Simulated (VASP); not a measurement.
**CdS: single point with r2SCAN**

The system is CdS.

```
Cd S
1.0
     4.12661    0.00000    0.00000
     0.00000    5.83591    0.00000
     0.00000    0.00000    4.25358
Cd S
2 2
Direct
  0.00000 0.00333 0.00000
  0.50000 0.50333 0.50000
  0.00000 0.24667 0.50000
  0.50000 0.74667 0.00000
```

* Program: VASP 6.6.1
* Task: single point
* Functional: r2SCAN
* Potentials or basis: VASP PAW PBE potentials, release 64 (Cd, S)
* Cutoff: 550 eV
* k mesh: 8 × 6 × 6
* Occupations: gaussian, width 0.02 eV
* Spin: no spin polarisation

- Pressure: -0.3 GPa
- Largest force: 0.003 eV/Å
- Band gap on the k mesh: 1.47 eV

Forces on the atoms (eV/Å):
```
Cd   0.000  0.003  0.000
Cd   0.000  0.003  0.000
S    0.000 -0.003  0.000
S    0.000 -0.003  0.000
```

Stress tensor (GPa, compression positive):
```
 0.44  0.00  0.00
 0.00 -0.10  0.00
 0.00  0.00 -1.16
```

Levels at points of the mesh, in eV from the valence-band top:
```tsv
k point	band 16	band 17	band 18	band 19	band 20	band 21
(0.00, 0.00, 0.00)	-0.12	-0.02	0.00	1.47	3.74	4.66
(0.50, 0.00, 0.00)	-1.93	-0.89	-0.89	4.51	4.51	6.36
(0.00, 0.50, 0.00)	-1.15	-0.95	-0.95	3.88	3.88	5.19
(0.50, 0.50, 0.00)	-0.88	-0.72	-0.72	3.28	3.28	7.29
(0.00, 0.00, 0.50)	-2.00	-0.73	-0.73	4.73	4.73	6.45
(0.50, 0.00, 0.50)	-1.85	-1.82	-1.82	3.86	3.86	4.72
(0.00, 0.50, 0.50)	-0.75	-0.71	-0.71	3.48	3.48	7.48
(0.50, 0.50, 0.50)	-2.22	-2.17	-2.17	5.73	5.73	5.81
```

It took 12 min on 1 thread of Oxide Virtual Turin-like Processor, with other jobs on the host, peak memory 0.33 GiB.

Caveat: the PAW data sets were made with another functional, which shifts forces and pressure a little.
